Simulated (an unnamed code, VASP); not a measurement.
## TeO4: VASP beside the unnamed code

```
Te O
1.0
     4.40557    0.00000    0.00000
     0.00000    4.40557    0.00000
     0.00000    0.00000    5.65578
Te O
2 8
Cartesian
  0.0000 0.0000 0.0000
  2.2028 2.2028 2.8279
  2.2028 3.6707 0.8463
  2.2028 0.7349 0.8463
  2.9377 0.0000 3.6742
  1.4679 0.0000 3.6742
  0.0000 1.4679 1.9816
  0.0000 2.9377 1.9816
  3.6707 2.2028 4.8095
  0.7349 2.2028 4.8095
```

Alike in both runs: functional PBE; k mesh 3 × 3 × 3; occupations gaussian, width 0.2 eV; no spin polarisation.

The unnamed code relaxed the structure, and its values are those at the end. VASP's run is a single point on that final structure, the one shown.

|  | VASP | unnamed code |
| --- | --- | --- |
| version | VASP 6.6.1 | unnamed code |
| potentials or method | VASP PAW PBE potentials, release 64 (Te, O) | scalar-relativistic, plane waves, PAW |
| plane-wave cutoff (eV) | 600 | 420 |
| valence electrons in the cell | 60 | 80 |

|  | VASP | unnamed code | unnamed code less VASP |
| --- | --- | --- | --- |
| gap on the k mesh at the Fermi level (eV) | 0.59 | 0.61 | +0.017 |
| least direct gap on the mesh (eV) | 0.86 | 0.88 | +0.020 |
| pressure (GPa) | -0.3 | 0.1 | +0.39 |
| rms of the force components (eV/Å) | 0.106 | 0.008 | -0.0980 |

The functional is the same, so the differences come from potentials, cutoffs and numerics. VASP's potentials hold 60 valence electrons a cell and the unnamed code's 80, so a difference there can come from the potentials and not from the codes.

The k mesh is coarse, so the values compare programs but aren't converged. Spin-orbit coupling is off throughout.

How long it took:

|  | VASP | unnamed code |
| --- | --- | --- |
| wall time | not given | 34 s |
| run on | 1 core | 1 thread |
| processor | Intel Xeon 8259CL | AMD EPYC 7R43 (Zen 3) |
| launch command | `mpirun -np 1 vasp_std > vasp.out` | `dft run input.yaml --threads 1 --pin off --max-ram 2560MiB --backend cpu --events-out ev --progress --plain --runs-dir out` |

Each run was timed once on a shared host, so it is rough. The unnamed code's time covers its whole relaxation, of 12 steps. The unnamed code was a development build.
